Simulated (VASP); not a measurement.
# Mo (Im-3m) in VASP: single point with PBE

Aim: the single point of Mo with PBE.

Program: VASP 6.6.1. These are calculated values, not measurements. Logs are shortened: lines on timing, memory, paths and dates and some standing lists are left out, and cuts for length are marked.

### Step 1. The cell of the first run

The structure is cubic, space group Im-3m (No. 229). Conventional cell: a = 3.147 Å, b = 3.147 Å, c = 3.147 Å, α = 90.00°, β = 90.00°, γ = 90.00°. Within 3.6 Å of Mo (site symmetry m-3m) lie 14 Mo at 2.73 to 3.15 Å.

### Step 2. Single point, PBE

The input, INCAR:

```
SYSTEM = Mo
ALGO = Normal
EDIFF = 1E-6
ENCUT = 500
GGA = PE
GGA_COMPAT = .FALSE.
ISIF = 2
ISMEAR = -1
LASPH = .TRUE.
LCHARG = .TRUE.
LELF = .TRUE.
LREAL = .FALSE.
LVHAR = .TRUE.
LWAVE = .FALSE.
NBANDS = 13
NELM = 120
PREC = Accurate
SIGMA = 0.1
```

The input, KPOINTS:

```
k-points
0
G
  13 13 13
  0 0 0
```

The input, POSCAR:

```
Mo
1.0
   -1.5734150000      1.5734150000      1.5734150000
    1.5734150000     -1.5734150000      1.5734150000
    1.5734150000      1.5734150000     -1.5734150000
Mo
1
Direct
    0.0000000000      0.0000000000      0.0000000000
```

Potentials or basis: VASP PAW PBE potentials, release 64 (Mo_sv).

The run is started by

```bash
> cat potpaw_PBE.64/Mo_sv/POTCAR > POTCAR
> mpirun -np 1 vasp_std > vasp.out
```

OUTCAR:

```text
SYSTEM = Mo
   EDIFF = 1E-6
   ENCUT = 500
   GGA = PE
   ISIF = 2
   ISMEAR = -1
   LASPH = .TRUE.
   LREAL = .FALSE.
   NELM = 120
   PREC = Accurate

 ion  position               nearest neighbor table
   1  0.000  0.000  0.000-

  LATTYP: Found a body centered cubic cell.
 ALAT       =     3.1468300000

  Lattice vectors:

 A1 = (  -1.5734150000,   1.5734150000,   1.5734150000)
 A2 = (   1.5734150000,  -1.5734150000,   1.5734150000)
 A3 = (   1.5734150000,   1.5734150000,  -1.5734150000)

Analysis of symmetry for initial positions (statically):
=====================================================================
 Subroutine PRICEL returns:
 Original cell was already a primitive cell.

 Routine SETGRP: Setting up the symmetry group for a
 body centered cubic supercell.

 Subroutine GETGRP returns: Found 48 space group operations
 (whereof 48 operations were pure point group operations)
 out of a pool of 48 trial point group operations.

The static configuration has the point symmetry O_h .

Analysis of symmetry for dynamics (positions and initial velocities):
=====================================================================
 Subroutine PRICEL returns:
 Original cell was already a primitive cell.

 Routine SETGRP: Setting up the symmetry group for a
 body centered cubic supercell.

 Subroutine GETGRP returns: Found 48 space group operations
 (whereof 48 operations were pure point group operations)
 out of a pool of 48 trial point group operations.

The dynamic configuration has the point symmetry O_h .

 Subroutine INISYM returns: Found 48 space group operations
 (whereof 48 operations are pure point group operations),
 and found     1 'primitive' translations

----------------------------------------------------------------------------------------

                                     Primitive cell

  volume of cell :      15.5808

  direct lattice vectors                    reciprocal lattice vectors
    -1.573415000  1.573415000  1.573415000     0.000000000  0.317780115  0.317780115
     1.573415000 -1.573415000  1.573415000     0.317780115  0.000000000  0.317780115
     1.573415000  1.573415000 -1.573415000     0.317780115  0.317780115  0.000000000

  length of vectors
     2.725234721  2.725234721  2.725234721     0.449408949  0.449408949  0.449408949

  position of ions in fractional coordinates (direct lattice)
     0.000000000  0.000000000  0.000000000
[... 81 lines left out ...]
   NFREE  =      0    steps in history (QN), initial steepest desc. (CG)
   ISIF   =      2    stress and relaxation
   ISYM   =      2    0-nonsym 1-usesym 2-fastsym
   POTIM  = 0.5000    time-step for ionic-motion
   TEBEG  =    0.0;   TEEND  =   0.0 temperature during run
   PSTRESS=    0.0 pullay stress
   NELECT =      14.0000    total number of electrons
   NUPDOWN=      -1.0000    fix difference up-down
   EMIN   =  10.00;   EMAX   =-10.00  energy-range for DOS
   EFERMI =   0.00;   METHOD = LEGACY
   ISMEAR =    -1;   SIGMA  =   0.10  broadening in eV -4-tet -1-fermi 0-gaus
   EFERMI_NEDOS =   21; number of points for ismear=-14 and -15
   IALGO  =     38    algorithm
   IMIX   =      4    mixing-type and parameters
     AMIX     =   0.40;   BMIX     =  1.00
     AMIX_MAG =   1.60;   BMIX_MAG =  1.00
  volume/ion in A,a.u.               =      15.58       105.14
  Fermi-wavevector in a.u.,A,eV,Ry     =   1.579747  2.985289 33.954710  2.495601
  Thomas-Fermi vector in A             =   2.680079
   LORBIT       =      0    0 simple, 1 ext, 2 COOP (PROOUT), +10 PAW based schemes
   GGA     = PE    functional components
   LHFCALC =     F    Hartree Fock is set to
   AEXX    =    0.0000 exact exchange contribution
   IVDW    =     0    specifies the selected vdW correction
   LEPSILON=     F    determine dielectric tensor
   LRPA    =     F    only Hartree local field effects (RPA)
 non-spin polarized calculation
  energy-cutoff  :      500.00
  volume of cell :       15.58
 maximum number of plane-waves:       410
   NGX =  9   NGY =  9   NGZ =  9

 number of electron      14.0000001 magnetization

 Free energy of the ion-electron system (eV)
  ---------------------------------------------------
  ext. energy  EPLUGINS =         0.00000000
  ---------------------------------------------------
  free energy    TOTEN  =       -10.94720471 eV

  energy without entropy =      -10.92459700  energy(sigma->0) =      -10.93590086

 E-fermi :  12.7361     XC(G=0): -13.4085

 val. band max:       12.6412439196   @ k =  -0.4615   0.4615   0.0769
 cond. band min:      12.7387825083   @ k =  -0.3077   0.3077   0.1538
 fundamental gap:      0.0975385887
 Fermi energy:        12.7361424758

 k-point     1 :       0.0000    0.0000    0.0000
  band No.  band energies     occupation
      1     -48.6317      2.00000
      2     -21.8907      2.00000
      3     -21.8907      2.00000
      4     -21.8907      2.00000
      5       5.3996      2.00000
      6      11.2771      2.00000
      7      11.2771      2.00000
      8      11.2771      2.00000
      9      14.3157      0.00000
     10      14.3157      0.00000
     11      27.4832      0.00000
     12      27.4832      0.00000
     13      27.4832      0.00000
[... 354 lines left out ...]
  band No.  band energies     occupation
      1     -48.4382      2.00000
      2     -22.9012      2.00000
      3     -22.1995      2.00000
      4     -21.9709      2.00000
      5       8.1434      2.00000
      6       9.6957      2.00000
      7      10.7299      2.00000
      8      14.1086      0.00000
      9      14.6332      0.00000
     10      16.0071      0.00000
     11      27.0442      0.00000
     12      27.5468      0.00000
     13      31.5284      0.00000

 [... further k-points ...]

------------------------ aborting loop because EDIFF is reached ----------------------------------------

  FORCE on cell =-STRESS in cart. coord.  units (eV):
  Direction    XX          YY          ZZ          XY          YZ          ZX
  --------------------------------------------------------------------------------------
  -------------------------------------------------------------------------------------
  Total        0.3844128      0.3844128      0.3844128     -0.0000000      0.0000000      0.0000000
  in kB       39.5292462     39.5292462     39.5292462     -0.0000000      0.0000000      0.0000000
  external PRESSURE =      39.5292462 kB  Pullay stress =       0.0000000 kB

 VOLUME and BASIS-vectors are now :
 -----------------------------------------------------------------------------
  energy-cutoff  :      500.00
  volume of cell :       15.58
      direct lattice vectors                 reciprocal lattice vectors
    -1.573415000  1.573415000  1.573415000     0.000000000  0.317780115  0.317780115
     1.573415000 -1.573415000  1.573415000     0.317780115  0.000000000  0.317780115
     1.573415000  1.573415000 -1.573415000     0.317780115  0.317780115  0.000000000

 POSITION                                       TOTAL-FORCE (eV/Angst)
 -----------------------------------------------------------------------------------
      0.00000      0.00000      0.00000        -0.000000     -0.000000      0.000000
 -----------------------------------------------------------------------------------
    total drift:                                0.000000     -0.000000      0.000000

  FREE ENERGIE OF THE ION-ELECTRON SYSTEM (eV)
  ---------------------------------------------------
  free  energy   TOTEN  =       -10.9472047102 eV

  energy  without entropy=      -10.9245970012  energy(sigma->0) =      -10.93590086
```

stdout:

```text
POSCAR found type information on POSCAR Mo
 POSCAR found :  1 types and       1 ions
 scaLAPACK will be used
 LDA part: xc-table for (Slater+PW92), standard interpolation
 POSCAR, INCAR and KPOINTS ok, starting setup
 FFT: planning ... GRIDC
 FFT: planning ... GRID_SOFT
 FFT: planning ... GRID
 WAVECAR not read
 entering main loop
```

Wall time 7.1 s (1 thread of Intel Xeon 8481C, shared host); peak memory 0.13 GiB.

What came out:

```
Free energy            : -10.9472 eV
Pressure               : 4.0 GPa
Band gap on the k mesh : zero (bands 7 and 8 overlap by 4.99 eV)
```

Levels at points of the mesh, in eV from the Fermi level:
| k point | band 5 | band 6 | band 7 | band 8 | band 9 | band 10 |
| --- | --- | --- | --- | --- | --- | --- |
| (0.00, 0.00, 0.00) | -7.34 | -1.46 | -1.46 | -1.46 | 1.58 | 1.58 |

Caveat: the cell stands under pressure.

The gap in the log of VASP goes by the Fermi energy; the results here count the filled bands.